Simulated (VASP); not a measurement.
# Pt4C in VASP: a series of runs, part 2 of 2

VASP 6.6.1. The steps go on from the part before.

## 3. Single point, PBEsol, collinear spin

Contents of INCAR:

```
SYSTEM = Pt4C
  PREC = Accurate
  ENCUT = 520
  EDIFF = 1E-6
  ISMEAR = 0
  SIGMA = 0.1
  LREAL = .False.
  LASPH = .True.
  NELM = 200
  ALGO = Normal
  ISIF = 2
  LWAVE = .False.
  LCHARG = .False.
  ISPIN = 2
  MAGMOM = 0 0 0 0 2
  LORBIT = 11
  LMAXMIX = 4
  LDIPOL = .True.
  IDIPOL = 3
  DIPOL = 0.5 0.5 0.325
  GGA = PS
  NBANDS = 34
  GGA_COMPAT = .False.
  NELMDL = -8
```

Contents of KPOINTS:

```
regular mesh
0
Gamma
  10 7 1
  0 0 0
```

Contents of POSCAR:

```
Pt4C
1.0
    2.7704032196      0.0000000000      0.0000000000
    0.0000000000      3.9179418064      0.0000000000
    0.0000000000      0.0000000000     21.0969749094
Pt C
4 1
Direct
    0.5000000000      0.5000000000      0.1896006426
    0.0000000000      0.0000000000      0.2552594214
    0.5000000000      0.5000000000      0.3256256435
    0.0000000000      0.0000000000      0.3837979115
    0.0000000000      0.3333333333      0.4691182007
```

Potentials or basis: VASP PAW PBE potentials, release 64 (Pt, C).

Run with:

```bash
cat potpaw_PBE.64/Pt/POTCAR potpaw_PBE.64/C/POTCAR > POTCAR
mpirun -np 1 vasp_std > vasp.out
```

OUTCAR:

```text
SYSTEM = Pt4C
   PREC = Accurate
   ENCUT = 520
   EDIFF = 1E-6
   ISMEAR = 0
   LREAL = .False.
   LASPH = .True.
   NELM = 200
   ISIF = 2
   ISPIN = 2
   LORBIT = 11
   GGA = PS
   NELMDL = -8

 ion  position               nearest neighbor table
   1  0.500  0.500  0.190-   2 2.77   2 2.77   2 2.77   2 2.77   3 2.87
   2  0.000  0.000  0.255-   4 2.71   1 2.77   1 2.77   1 2.77   1 2.77   3 2.82   3 2.82   3 2.82
                             3 2.82
   3  0.500  0.500  0.326-   4 2.69   4 2.69   4 2.69   4 2.69   2 2.82   2 2.82   2 2.82   2 2.82
                             1 2.87
   4  0.000  0.000  0.384-   5 2.22   3 2.69   3 2.69   3 2.69   3 2.69   2 2.71
   5  0.000  0.333  0.469-   4 2.22

  LATTYP: Found a simple orthorhombic cell.
 ALAT       =     2.7704032196
 B/A-ratio  =     1.4142135624
 C/A-ratio  =     7.6151279208

  Lattice vectors:

 A1 = (   2.7704032196,   0.0000000000,   0.0000000000)
 A2 = (   0.0000000000,   3.9179418064,   0.0000000000)
 A3 = (   0.0000000000,   0.0000000000,  21.0969749094)

Analysis of symmetry for initial positions (statically):
[... 1995 lines left out ...]
  Total       -8.6721134     -8.3062209     -7.2458966      0.0000000     -3.0656661      0.0000000
  in kB      -60.6756417    -58.1156246    -50.6969186      0.0000000    -21.4493569      0.0000000
  external PRESSURE =     -56.4960616 kB  Pullay stress =       0.0000000 kB

 VOLUME and BASIS-vectors are now :
 -----------------------------------------------------------------------------
  energy-cutoff  :      520.00
  volume of cell :      228.99
      direct lattice vectors                 reciprocal lattice vectors
     2.770403220  0.000000000  0.000000000     0.360958287  0.000000000  0.000000000
     0.000000000  3.917941806  0.000000000     0.000000000  0.255236052  0.000000000
     0.000000000  0.000000000 21.096974909     0.000000000  0.000000000  0.047400161

 POSITION                                       TOTAL-FORCE (eV/Angst)
 -----------------------------------------------------------------------------------
      1.38520      1.95897      4.00000         0.000000      0.003562      0.979516
      0.00000      0.00000      5.38520         0.000000     -0.180905     -0.862021
      1.38520      1.95897      6.86972         0.000000      0.157139     -0.509996
      0.00000      0.00000      8.09697         0.000000      1.880834      3.805528
      0.00000      1.30598      9.89697         0.000000     -1.860630     -3.413028
 -----------------------------------------------------------------------------------
    total drift:                                0.000000      0.000029      0.000207

  FREE ENERGIE OF THE ION-ELECTRON SYSTEM (eV)
  ---------------------------------------------------
  free  energy   TOTEN  =       -29.7758603245 eV

  energy  without entropy=      -29.7419871628  energy(sigma->0) =      -29.75892374

 vacuum level on the upper side and lower side of the slab         5.015         4.425

 total charge

# of ion       s       p       d       tot
------------------------------------------
    1        0.595   0.348   8.056   8.999
    2        0.623   0.560   7.987   9.170
    3        0.630   0.578   8.023   9.231
    4        0.663   0.551   7.963   9.178
    5        1.037   0.920   0.000   1.957
--------------------------------------------------
tot          3.548   2.958  32.029  38.535

 magnetization (x)

# of ion       s       p       d       tot
------------------------------------------
    1       -0.000  -0.000  -0.000  -0.000
    2        0.000  -0.000   0.000   0.000
    3       -0.000  -0.000  -0.000  -0.000
    4        0.000  -0.000   0.000   0.000
    5       -0.000  -0.000   0.000  -0.000
--------------------------------------------------
tot         -0.000  -0.000  -0.000  -0.000
```

OSZICAR:

```text
N       E                     dE             d eps       ncg     rms          rms(c)
DAV:   1     0.265570034898E+03    0.26557E+03   -0.18298E+04  3264   0.107E+03
DAV:   2    -0.160689253787E+02   -0.28164E+03   -0.25703E+03  4064   0.222E+02
DAV:   3    -0.316832998676E+02   -0.15614E+02   -0.14761E+02  3868   0.502E+01
DAV:   4    -0.320350500946E+02   -0.35175E+00   -0.34862E+00  3944   0.823E+00
[... 34 lines left out ...]
DAV:  39    -0.297758540834E+02   -0.15011E-05   -0.64661E-08  2286   0.774E-04    0.636E-04
DAV:  40    -0.297758557379E+02   -0.16545E-05   -0.28367E-08  2330   0.476E-04    0.506E-04
DAV:  41    -0.297758581933E+02   -0.24554E-05   -0.28924E-08  2356   0.489E-04    0.314E-04
DAV:  42    -0.297758596630E+02   -0.14696E-05   -0.30338E-08  2372   0.410E-04    0.216E-04
DAV:  43    -0.297758603245E+02   -0.66155E-06   -0.14950E-08  2364   0.319E-04
   1 F= -.29775860E+02 E0= -.29758924E+02  d E =-.338732E-01  mag=    -0.0000
```

stdout:

```text
POSCAR found type information on POSCAR PtC
 POSCAR found :  2 types and       5 ions
 scaLAPACK will be used
 -----------------------------------------------------------------------------
|                                                                             |
|                                                                             |
|     You enforced a specific xc type in the INCAR file but a different       |
|     I HOPE YOU KNOW WHAT YOU ARE DOING!                                     |
|                                                                             |
 -----------------------------------------------------------------------------

 LDA part: xc-table for (Slater+PW92), standard interpolation
 POSCAR, INCAR and KPOINTS ok, starting setup
 FFT: planning ... GRIDC
 FFT: planning ... GRID_SOFT
 FFT: planning ... GRID
 WAVECAR not read
 entering main loop
```

Wall time 14 min (1 thread of Oxide Virtual Turin-like, shared host); peak memory 0.55 GiB.

What came out:

| Quantity | Value |
| --- | --- |
| Free energy | -29.7759 eV |
| Largest force | 4.245 eV/Å |
| Band gap on the k mesh | zero (filled and empty bands overlap) |
| Net moment | 0.00 μB per cell |
| Valence electrons inside the program's atomic spheres | Pt 9.00, 9.17, 9.23, 9.18; C 1.96 |

Forces in eV/Å, atoms in the order of the input:
```
Pt   0.000  0.004  0.980
Pt   0.000 -0.181 -0.862
Pt   0.000  0.157 -0.510
Pt   0.000  1.881  3.806
C    0.000 -1.861 -3.413
```

Caveat: the PAW data sets were made with another functional, which shifts forces and pressure a little; spin-orbit coupling is left out, which moves the levels of the heavy elements.

## 4. Single point, PBEsol, collinear spin

Contents of INCAR:

```
SYSTEM = Pt4C
PREC = Accurate
ENCUT = 520
EDIFF = 1E-6
ISMEAR = 0
SIGMA = 0.1
LREAL = .False.
LASPH = .True.
NELM = 200
ALGO = Normal
ISIF = 2
LWAVE = .False.
LCHARG = .False.
ISPIN = 2
MAGMOM = 0 0 0 0 2
LORBIT = 11
LMAXMIX = 4
LDIPOL = .True.
IDIPOL = 3
DIPOL = 0.5 0.5 0.333
GGA = PS
NBANDS = 34
GGA_COMPAT = .False.
NELMDL = -8
```

KPOINTS is that of step 3.

Edit POSCAR of step 3 so:

```diff
@@ -12,2 +12,2 @@
     0.0000000000      0.0000000000      0.3837979115
-    0.0000000000      0.3333333333      0.4691182007
+    0.0000000000      0.1666666667      0.5103563405
```

Run with:

```bash
cat potpaw_PBE.64/Pt/POTCAR potpaw_PBE.64/C/POTCAR > POTCAR
mpirun -np 1 vasp_std > vasp.out
```

Run time: 57 min. Hardware: 1 thread of Oxide Virtual Turin-like, shared host; peak memory 0.55 GiB.

It converged, with:

| Quantity | Value |
| --- | --- |
| Free energy | -27.8973 eV |
| Largest force | 2.283 eV/Å |
| Net moment | 0.64 μB per cell |
| Site moments | Pt -0.02, -0.07, -0.14 (each value once); C +0.45 μB |
| Valence electrons inside the program's atomic spheres | Pt 9.01, 9.17, 9.21, 9.07; C 1.92 |

Forces in eV/Å, atoms in the order of the input:
```
Pt   0.000  0.007  1.014
Pt   0.000 -0.053 -0.928
Pt   0.000  0.066 -0.030
Pt   0.000  0.517  2.163
C    0.000 -0.535 -2.219
```

Levels at points of the mesh, in eV from the Fermi level:
Spin up:
| k point | band 20 | band 21 | band 22 | band 23 | band 24 | band 25 | band 26 | band 27 |
| --- | --- | --- | --- | --- | --- | --- | --- | --- |
| (0.00, 0.00, 0.00) | -0.65 | -0.25 | -0.22 | -0.14 | -0.09 | 0.45 | 1.92 | 2.65 |
| (0.50, 0.00, 0.00) | -0.20 | 0.06 | 0.31 | 0.71 | 0.95 | 2.25 | 2.26 | 2.49 |
Spin down:
```tsv
k point	band 20	band 21	band 22	band 23	band 24	band 25
(0.00, 0.00, 0.00)	-0.65	-0.31	-0.18	-0.04	0.38	1.51
(0.50, 0.00, 0.00)	-0.22	0.03	0.26	1.66	2.20	2.23
```

Caveat: a moment this small can come from the mesh or the smearing; the PAW data sets were made with another functional, which shifts forces and pressure a little; spin-orbit coupling is left out, which moves the levels of the heavy elements.

## 5. Single point, PBEsol, collinear spin

Edit INCAR of step 4 so:

```diff
@@ -19,3 +19,3 @@
 IDIPOL = 3
-DIPOL = 0.5 0.5 0.333
+DIPOL = 0.5 0.5 0.329
 GGA = PS
```

KPOINTS is that of step 4.

Edit POSCAR of step 4 so:

```diff
@@ -12,2 +12,2 @@
     0.0000000000      0.0000000000      0.3837979115
-    0.0000000000      0.1666666667      0.5103563405
+    0.0000000000      0.1666666667      0.4913962762
```

Potentials or basis: VASP PAW PBE potentials, release 64 (Pt, C).

Run with:

```bash
cat potpaw_PBE.64/Pt/POTCAR potpaw_PBE.64/C/POTCAR > POTCAR
mpirun -np 1 vasp_std > vasp.out
```

OUTCAR:

```text
SYSTEM = Pt4C
   PREC = Accurate
   ENCUT = 520
   EDIFF = 1E-6
   ISMEAR = 0
   LREAL = .False.
   LASPH = .True.
   NELM = 200
   ISIF = 2
   ISPIN = 2
   LORBIT = 11
   GGA = PS
   NELMDL = -8

 ion  position               nearest neighbor table
   1  0.500  0.500  0.190-   2 2.77   2 2.77   2 2.77   2 2.77   3 2.87
   2  0.000  0.000  0.255-   4 2.71   1 2.77   1 2.77   1 2.77   1 2.77   3 2.82   3 2.82   3 2.82
                             3 2.82
   3  0.500  0.500  0.326-   4 2.69   4 2.69   4 2.69   4 2.69   2 2.82   2 2.82   2 2.82   2 2.82
                             1 2.87
   4  0.000  0.000  0.384-   5 2.36   3 2.69   3 2.69   3 2.69   3 2.69   2 2.71
   5  0.000  0.167  0.491-   4 2.36

  LATTYP: Found a simple orthorhombic cell.
 ALAT       =     2.7704032196
 B/A-ratio  =     1.4142135624
 C/A-ratio  =     7.6151279208

  Lattice vectors:

 A1 = (   2.7704032196,   0.0000000000,   0.0000000000)
 A2 = (   0.0000000000,   3.9179418064,   0.0000000000)
 A3 = (   0.0000000000,   0.0000000000,  21.0969749094)

Analysis of symmetry for initial positions (statically):
[... 1995 lines left out ...]
  Total       -9.7590896     -6.0716738    -10.1431833      0.0000000     -2.4235573      0.0000000
  in kB      -68.2808216    -42.4813060    -70.9681861      0.0000000    -16.9567538      0.0000000
  external PRESSURE =     -60.5767712 kB  Pullay stress =       0.0000000 kB

 VOLUME and BASIS-vectors are now :
 -----------------------------------------------------------------------------
  energy-cutoff  :      520.00
  volume of cell :      228.99
      direct lattice vectors                 reciprocal lattice vectors
     2.770403220  0.000000000  0.000000000     0.360958287  0.000000000  0.000000000
     0.000000000  3.917941806  0.000000000     0.000000000  0.255236052  0.000000000
     0.000000000  0.000000000 21.096974909     0.000000000  0.000000000  0.047400161

 POSITION                                       TOTAL-FORCE (eV/Angst)
 -----------------------------------------------------------------------------------
      1.38520      1.95897      4.00000         0.000000      0.001785      0.936556
      0.00000      0.00000      5.38520         0.000000     -0.107991     -0.839555
      1.38520      1.95897      6.86972         0.000000      0.109442     -0.146916
      0.00000      0.00000      8.09697         0.000000      1.131204      3.888107
      0.00000      0.65299     10.36697         0.000000     -1.134439     -3.838191
 -----------------------------------------------------------------------------------
    total drift:                                0.000000      0.000161      0.000056

  FREE ENERGIE OF THE ION-ELECTRON SYSTEM (eV)
  ---------------------------------------------------
  free  energy   TOTEN  =       -29.1146153950 eV

  energy  without entropy=      -29.0805916502  energy(sigma->0) =      -29.09760352

 vacuum level on the upper side and lower side of the slab         5.129         4.549

 total charge

# of ion       s       p       d       tot
------------------------------------------
    1        0.597   0.347   8.056   9.000
    2        0.626   0.559   7.987   9.172
    3        0.634   0.581   8.004   9.218
    4        0.654   0.515   7.947   9.116
    5        1.042   0.896   0.000   1.937
--------------------------------------------------
tot          3.552   2.898  31.994  38.443

 magnetization (x)

# of ion       s       p       d       tot
------------------------------------------
    1        0.000   0.000   0.000   0.000
    2       -0.000  -0.000   0.000   0.000
    3        0.000  -0.000   0.000   0.000
    4       -0.000  -0.000   0.000   0.000
    5       -0.000  -0.000   0.000  -0.000
--------------------------------------------------
tot         -0.000  -0.000   0.000   0.000
```

OSZICAR:

```text
N       E                     dE             d eps       ncg     rms          rms(c)
DAV:   1     0.262518468128E+03    0.26252E+03   -0.18274E+04  3264   0.107E+03
DAV:   2    -0.157254485624E+02   -0.27824E+03   -0.25406E+03  4024   0.221E+02
DAV:   3    -0.310771478270E+02   -0.15352E+02   -0.14473E+02  3812   0.497E+01
[... 12 lines left out ...]
DAV:  90    -0.291145820974E+02   -0.18923E-04   -0.19252E-06  3046   0.386E-03    0.113E-02
DAV:  91    -0.291145979242E+02   -0.15827E-04   -0.26033E-06  3054   0.408E-03    0.828E-03
DAV:  92    -0.291146102016E+02   -0.12277E-04   -0.17367E-06  2740   0.351E-03    0.585E-03
DAV:  93    -0.291146135616E+02   -0.33600E-05   -0.89705E-07  2566   0.252E-03    0.337E-03
DAV:  94    -0.291146159678E+02   -0.24062E-05   -0.20420E-06  2698   0.332E-03    0.498E-04
DAV:  95    -0.291146153950E+02    0.57280E-06   -0.13141E-07  2252   0.143E-03
   1 F= -.29114615E+02 E0= -.29097604E+02  d E =-.340237E-01  mag=     0.0001
```

stdout:

```text
POSCAR found type information on POSCAR PtC
 POSCAR found :  2 types and       5 ions
 scaLAPACK will be used
 -----------------------------------------------------------------------------
|                                                                             |
|                                                                             |
|     You enforced a specific xc type in the INCAR file but a different       |
|     I HOPE YOU KNOW WHAT YOU ARE DOING!                                     |
|                                                                             |
 -----------------------------------------------------------------------------

 LDA part: xc-table for (Slater+PW92), standard interpolation
 POSCAR, INCAR and KPOINTS ok, starting setup
 FFT: planning ... GRIDC
 FFT: planning ... GRID_SOFT
 FFT: planning ... GRID
 WAVECAR not read
 entering main loop
```

It took 51 min on 1 thread of Oxide Virtual Turin-like, shared host; peak memory 0.57 GiB.

Results:

- Free energy: -29.1146 eV
- Largest force: 4.049 eV/Å
- Band gap on the k mesh: zero (filled and empty bands overlap)
- Net moment: 0.00 μB per cell
- Valence electrons inside the program's atomic spheres: Pt 9.00, 9.17, 9.22, 9.12; C 1.94

Forces in eV/Å, atoms in the order of the input:
```
Pt   0.000  0.002  0.937
Pt   0.000 -0.108 -0.840
Pt   0.000  0.109 -0.147
Pt   0.000  1.131  3.888
C    0.000 -1.134 -3.838
```

Levels at points of the mesh, in eV from the Fermi level:
Spin up:
```
           k point  band 18  band 19  band 20  band 21  band 22  band 23  band 24  band 25  band 26  band 27
(0.00, 0.00, 0.00)    -1.10    -1.09    -0.79    -0.35    -0.22    -0.12     0.38     0.41     2.56     2.89
(0.50, 0.00, 0.00)    -0.51    -0.29    -0.19    -0.04     0.27     1.28     1.45     2.13     2.28     2.43
```
Spin down:
| k point | band 20 | band 21 | band 22 | band 23 | band 24 | band 25 |
| --- | --- | --- | --- | --- | --- | --- |
| (0.00, 0.00, 0.00) | -0.79 | -0.35 | -0.22 | -0.12 | 0.38 | 0.41 |
| (0.50, 0.00, 0.00) | -0.19 | -0.04 | 0.27 | 1.28 | 1.45 | 2.13 |

Caveat: the PAW data sets were made with another functional, which shifts forces and pressure a little; spin-orbit coupling is left out, which moves the levels of the heavy elements.

## 6. Summary

| cell | gap on the mesh (eV) | moment (μB) | largest force (eV/Å) |
| --- | --- | --- | --- |
| as given, atomic positions A | none | 0.30 | 2.83 |
| as given, atomic positions B | none | 0.00 | 4.24 |
| as given, atomic positions C | none | 0.64 | 2.28 |
| as given, atomic positions D | none | 0.00 | 4.05 |

Alike in all rows: task single point; level PBEsol; potentials or basis VASP PAW PBE potentials, release 64 (Pt, C); spin collinear; k mesh 10 × 7 × 1; cutoff (eV) 520; smearing gaussian 0.1 eV.

Caveats: the PAW data sets were made with another functional, which shifts forces and pressure a little; spin-orbit coupling is left out, which moves the levels of the heavy elements; a moment this small can come from the mesh or the smearing (at least some runs).

Total energies depend on the potentials used, so only differences within one code and one set of settings carry meaning.
